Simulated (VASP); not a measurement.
# BiS7 (F-43m) in VASP: single point with PBE

Aim: the single point of BiS7 with PBE.

All numbers are computed with VASP 6.6.1; they aren't measurements. Logs are shortened: lines on timing, memory, paths and dates and some standing lists are left out, and cuts for length are marked.

**1. The cell of the first run**

The structure is cubic, space group F-43m (No. 216). Conventional cell: a = 8.794 Å, b = 8.794 Å, c = 8.794 Å, α = 90.00°, β = 90.00°, γ = 90.00°. Bi (site symmetry -43m) has 16 S at 3.11 to 3.81 Å within 4.1 Å. Within 2.9 Å of S (site symmetry -43m) lie 6 S at 2.19 Å. Within 2.9 Å of S (site symmetry 2mm) lie 1 S at 2.19 Å.

The cell was generated, and may not be a known phase.

**2. Single point, PBE**

Input file INCAR:

```
SYSTEM = BiS7
ALGO = Normal ; EDIFF = 1E-6
ENCUT = 500 ; GGA = PE
GGA_COMPAT = .FALSE. ; ISIF = 2
ISMEAR = 0 ; LASPH = .TRUE.
LCHARG = .FALSE. ; LREAL = .FALSE.
LWAVE = .FALSE. ; NBANDS = 38
NELM = 120 ; PREC = Accurate
SIGMA = 0.2
```

Input file KPOINTS:

```
k-points
0
G
  3 3 3
  0 0 0
```

Input file POSCAR:

```
BiS7
1.0
    0.0000000000      4.3972361547      4.3972361547
    4.3972361547      0.0000000000      4.3972361547
    4.3972361547      4.3972361547      0.0000000000
Bi S
1 7
Direct
    0.0000000000      0.0000000000      0.0000000000
    0.2500000000      0.2500000000      0.2500000000
    0.0007712430      0.4992287570      0.4992287570
    0.4992287570      0.0007712430      0.0007712430
    0.4992287570      0.0007712430      0.4992287570
    0.0007712430      0.4992287570      0.0007712430
    0.4992287570      0.4992287570      0.0007712430
    0.0007712430      0.0007712430      0.4992287570
```

Potentials or basis: VASP PAW PBE potentials, release 64 (Bi_d, S).

On the command line:

```sh
$ cat potpaw_PBE.64/Bi_d/POTCAR potpaw_PBE.64/S/POTCAR > POTCAR
$ mpirun -np 1 vasp_std > vasp.out
```

OUTCAR:

```text
SYSTEM = BiS7
   EDIFF = 1E-6
   ENCUT = 500
   GGA = PE
   ISIF = 2
   ISMEAR = 0
   LASPH = .TRUE.
   LREAL = .FALSE.
   NELM = 120
   PREC = Accurate

 ion  position               nearest neighbor table
   1  0.000  0.000  0.000-   4 3.11   6 3.11   8 3.11   3 3.11   5 3.11   8 3.11   3 3.11   6 3.11
                             7 3.11   4 3.11   5 3.11   7 3.11
   2  0.250  0.250  0.250-   3 2.19   4 2.19   5 2.19   6 2.19   7 2.19   8 2.19
   3  0.001  0.499  0.499-   2 2.19   1 3.11   1 3.11
   4  0.499  0.001  0.001-   2 2.19   1 3.11   1 3.11
   5  0.499  0.001  0.499-   2 2.19   1 3.11   1 3.11
   6  0.001  0.499  0.001-   2 2.19   1 3.11   1 3.11
   7  0.499  0.499  0.001-   2 2.19   1 3.11   1 3.11
   8  0.001  0.001  0.499-   2 2.19   1 3.11   1 3.11

  LATTYP: Found a face centered cubic cell.
 ALAT       =     8.7944723094

  Lattice vectors:

 A1 = (   0.0000000000,   4.3972361547,   4.3972361547)
 A2 = (   4.3972361547,   0.0000000000,   4.3972361547)
 A3 = (   4.3972361547,   4.3972361547,   0.0000000000)

Analysis of symmetry for initial positions (statically):
=====================================================================
 Subroutine PRICEL returns:
 Original cell was already a primitive cell.

 Routine SETGRP: Setting up the symmetry group for a
 face centered cubic supercell.

 Subroutine GETGRP returns: Found 24 space group operations
 (whereof 24 operations were pure point group operations)
 out of a pool of 48 trial point group operations.

The static configuration has the point symmetry T_d .

Analysis of symmetry for dynamics (positions and initial velocities):
=====================================================================
 Subroutine PRICEL returns:
 Original cell was already a primitive cell.

 Routine SETGRP: Setting up the symmetry group for a
 face centered cubic supercell.

 Subroutine GETGRP returns: Found 24 space group operations
 (whereof 24 operations were pure point group operations)
 out of a pool of 48 trial point group operations.

The dynamic configuration has the point symmetry T_d .

 Subroutine INISYM returns: Found 24 space group operations
 (whereof 24 operations are pure point group operations),
 and found     1 'primitive' translations

----------------------------------------------------------------------------------------

                                     Primitive cell

  volume of cell :     170.0472

  direct lattice vectors                    reciprocal lattice vectors
     0.000000000  4.397236155  4.397236155    -0.113707789  0.113707789  0.113707789
     4.397236155  0.000000000  4.397236155     0.113707789 -0.113707789  0.113707789
     4.397236155  4.397236155  0.000000000     0.113707789  0.113707789 -0.113707789

  length of vectors
     6.218631007  6.218631007  6.218631007     0.196947667  0.196947667  0.196947667

  position of ions in fractional coordinates (direct lattice)
     0.000000000  0.000000000  0.000000000
     0.250000000  0.250000000  0.250000000
     0.000771243  0.499228757  0.499228757
     0.499228757  0.000771243  0.000771243
     0.499228757  0.000771243  0.499228757
     0.000771243  0.499228757  0.000771243
     0.499228757  0.499228757  0.000771243
     0.000771243  0.000771243  0.499228757

  ion indices of the primitive-cell ions
   primitive index   ion index
                 1           1
                 2           2
                 3           3
                 4           4
                 5           5
                 6           6
                 7           7
                 8           8

----------------------------------------------------------------------------------------

 KPOINTS: k-points

Automatic generation of k-mesh.
 Grid dimensions read from file:
 generate k-points for:    3    3    3

 Generating k-lattice:

  Cartesian coordinates                     Fractional coordinates (reciprocal lattice)
    -0.037902596  0.037902596  0.037902596     0.333333333  0.000000000  0.000000000
     0.037902596 -0.037902596  0.037902596     0.000000000  0.333333333  0.000000000
     0.037902596  0.037902596 -0.037902596     0.000000000  0.000000000  0.333333333

  Length of vectors
     0.065649222  0.065649222  0.065649222

  Shift w.r.t. Gamma in fractional coordinates (k-lattice)
     0.000000000  0.000000000  0.000000000

 Subroutine IBZKPT returns following result:
 ===========================================

 Found      4 irreducible k-points:

 Following reciprocal coordinates:
            Coordinates               Weight
  0.000000  0.000000  0.000000      1.000000
  0.333333  0.000000  0.000000      8.000000
  0.333333  0.333333  0.000000      6.000000
 -0.333333  0.333333  0.000000     12.000000
   k-points           NKPTS =      4   k-points in BZ     NKDIM =      4   number of bands    NBANDS=     38
   number of dos      NEDOS =    301   number of ions     NIONS =      8
   total plane-waves  NPLWV = 110592
   dimension x,y,z NGX =    48 NGY =   48 NGZ =   48
   dimension x,y,z NGXF=    96 NGYF=   96 NGZF=   96
   ions per type =               1   7
   NGX,Y,Z   is equivalent  to a cutoff of  12.83, 12.83, 12.83 a.u.
   NGXF,Y,Z  is equivalent  to a cutoff of  25.66, 25.66, 25.66 a.u.
 SYSTEM =  BiS7
   PREC   = accura    normal or accurate (medium, high low for compatibility)
   ISTART =      0    job   : 0-new  1-cont  2-samecut
   ICHARG =      2    charge: 1-file 2-atom 10-const
   ISPIN  =      1    spin polarized calculation?
   LNONCOLLINEAR =      F non collinear calculations
   LSORBIT =      F    spin-orbit coupling
   LASPH  =      T    aspherical Exc in radial PAW
   ENCUT  =  500.0 eV  36.75 Ry    6.06 a.u.  11.34 11.34 11.34*2*pi/ulx,y,z
   NELM   =    120;   NELMIN=  2; NELMDL= -5     # of ELM steps
   EDIFF  = 0.1E-05   stopping-criterion for ELM
   LREAL  =      F    real-space projection
   EDIFFG = 0.1E-04   stopping-criterion for IOM
   NSW    =      0    number of steps for IOM
   IBRION =     -1    ionic relax: 0-MD 1-quasi-New 2-CG
   NFREE  =      0    steps in history (QN), initial steepest desc. (CG)
   ISIF   =      2    stress and relaxation
   ISYM   =      2    0-nonsym 1-usesym 2-fastsym
   POTIM  = 0.5000    time-step for ionic-motion
   TEBEG  =    0.0;   TEEND  =   0.0 temperature during run
   PSTRESS=    0.0 pullay stress
   NELECT =      57.0000    total number of electrons
   NUPDOWN=      -1.0000    fix difference up-down
   EMIN   =  10.00;   EMAX   =-10.00  energy-range for DOS
   EFERMI =   0.00;   METHOD = LEGACY
   ISMEAR =     0;   SIGMA  =   0.20  broadening in eV -4-tet -1-fermi 0-gaus
   EFERMI_NEDOS =   21; number of points for ismear=-14 and -15
   IALGO  =     38    algorithm
   IMIX   =      4    mixing-type and parameters
     AMIX     =   0.40;   BMIX     =  1.00
     AMIX_MAG =   1.60;   BMIX_MAG =  1.00
  volume/ion in A,a.u.               =      21.26       143.44
  Fermi-wavevector in a.u.,A,eV,Ry     =   1.137217  2.149028 17.595903  1.293262
  Thomas-Fermi vector in A             =   2.273922
   LORBIT       =      0    0 simple, 1 ext, 2 COOP (PROOUT), +10 PAW based schemes
   GGA     = PE    functional components
   LHFCALC =     F    Hartree Fock is set to
   AEXX    =    0.0000 exact exchange contribution
   IVDW    =     0    specifies the selected vdW correction
   LEPSILON=     F    determine dielectric tensor
   LRPA    =     F    only Hartree local field effects (RPA)
 non-spin polarized calculation
 Gauss-broadening in eV      SIGMA  =   0.20
  energy-cutoff  :      500.00
  volume of cell :      170.05
 maximum number of plane-waves:      4320
 NGX is ok and might be reduce to    48

 number of electron      56.9999988 magnetization

 Free energy of the ion-electron system (eV)
  ---------------------------------------------------
  ext. energy  EPLUGINS =         0.00000000
  ---------------------------------------------------
  free energy    TOTEN  =       -27.48005710 eV

  energy without entropy =      -27.42907577  energy(sigma->0) =      -27.45456644

 E-fermi :   5.0980     XC(G=0):  -9.7163

 val. band max:        4.8531166914   @ k =  -0.3333   0.3333   0.0000
 cond. band min:       5.1075672323   @ k =   0.3333   0.0000   0.0000
 fundamental gap:      0.2544505409
 Fermi energy:         5.0980220453

 k-point     1 :       0.0000    0.0000    0.0000
  band No.  band energies     occupation
      1     -18.5455      2.00000
      2     -18.5455      2.00000
      3     -18.5455      2.00000
      4     -18.5398      2.00000
      5     -18.5398      2.00000
      6     -12.5818      2.00000
[... 30 lines left out ...]
     37       9.1473      0.00000
     38      10.3418      0.00000

 k-point     2 :       0.3333    0.0000    0.0000
  band No.  band energies     occupation
      1     -18.5452      2.00000
      2     -18.5449      2.00000
      3     -18.5449      2.00000
      4     -18.5396      2.00000
      5     -18.5396      2.00000
      6     -12.4874      2.00000
[... 30 lines left out ...]
     37       9.8150      0.00000
     38      11.2765      0.00000

 k-point     3 :       0.3333    0.3333    0.0000
  band No.  band energies     occupation
      1     -18.5458      2.00000
      2     -18.5443      2.00000
      3     -18.5443      2.00000
      4     -18.5398      2.00000
      5     -18.5394      2.00000
      6     -12.4587      2.00000
[... 30 lines left out ...]
     37       9.2278      0.00000
     38      10.9548      0.00000

 k-point     4 :      -0.3333    0.3333    0.0000
  band No.  band energies     occupation
      1     -18.5453      2.00000
      2     -18.5444      2.00000
      3     -18.5443      2.00000
      4     -18.5396      2.00000
      5     -18.5394      2.00000
      6     -12.4240      2.00000
[... 30 lines left out ...]
     37      10.0605      0.00000
     38      11.9306      0.00000

------------------------ aborting loop because EDIFF is reached ----------------------------------------

  FORCE on cell =-STRESS in cart. coord.  units (eV):
  Direction    XX          YY          ZZ          XY          YZ          ZX
  --------------------------------------------------------------------------------------
  -------------------------------------------------------------------------------------
  Total       -0.1935823     -0.1935823     -0.1935823      0.0000000     -0.0000000      0.0000000
  in kB       -1.8239241     -1.8239241     -1.8239241      0.0000000     -0.0000000      0.0000000
  external PRESSURE =      -1.8239241 kB  Pullay stress =       0.0000000 kB

 VOLUME and BASIS-vectors are now :
 -----------------------------------------------------------------------------
  energy-cutoff  :      500.00
  volume of cell :      170.05
      direct lattice vectors                 reciprocal lattice vectors
     0.000000000  4.397236155  4.397236155    -0.113707789  0.113707789  0.113707789
     4.397236155  0.000000000  4.397236155     0.113707789 -0.113707789  0.113707789
     4.397236155  4.397236155  0.000000000     0.113707789  0.113707789 -0.113707789

 POSITION                                       TOTAL-FORCE (eV/Angst)
 -----------------------------------------------------------------------------------
      0.00000      0.00000      0.00000         0.000000      0.000000     -0.000000
      2.19862      2.19862      2.19862         0.000000      0.000000     -0.000000
      4.39045      2.19862      2.19862         0.019018      0.000000     -0.000000
      0.00678      2.19862      2.19862        -0.019018      0.000000     -0.000000
      2.19862      4.39045      2.19862         0.000000      0.019018     -0.000000
      2.19862      0.00678      2.19862         0.000000     -0.019018     -0.000000
      2.19862      2.19862      4.39045         0.000000      0.000000      0.019018
      2.19862      2.19862      0.00678         0.000000      0.000000     -0.019018
 -----------------------------------------------------------------------------------
    total drift:                                0.000000      0.000000     -0.000000

  FREE ENERGIE OF THE ION-ELECTRON SYSTEM (eV)
  ---------------------------------------------------
  free  energy   TOTEN  =       -27.4800571026 eV

  energy  without entropy=      -27.4290757743  energy(sigma->0) =      -27.45456644
```

Run time: 32 s. Hardware: 1 thread of Intel Xeon 8481C, shared host; peak memory 0.31 GiB.

Results:

| Item | Value |
| --- | --- |
| Free energy | -27.4801 eV |
| Pressure | -0.2 GPa |
| Largest force | 0.019 eV/Å |
| Band gap on the k mesh | zero (an odd number of electrons rules out a gap without spin polarisation) |

Forces in eV/Å, atoms in the order of the input:
```
Bi   0.000  0.000  0.000
S    0.000  0.000  0.000
S    0.019  0.000  0.000
S   -0.019  0.000  0.000
S    0.000  0.019  0.000
S    0.000 -0.019  0.000
S    0.000  0.000  0.019
S    0.000  0.000 -0.019
```

Levels at points of the mesh, in eV from the Fermi level:
```csv
k point,band 25,band 26,band 27,band 28,band 29,band 30,band 31,band 32
"(0.00, 0.00, 0.00)",-1.00,-1.00,-0.67,-0.67,0.98,0.98,0.98,3.59
```

Caveat: the k points lie up to 0.41 Å⁻¹ apart, too coarse for converged energies and pressures of a metal; spin-orbit coupling is left out, which moves the levels of the heavy elements; an odd number of electrons without spin polarisation forces a metal; a magnetic or distorted state may lie lower.

The gap in the log of VASP goes by the Fermi energy; the results here count the filled bands.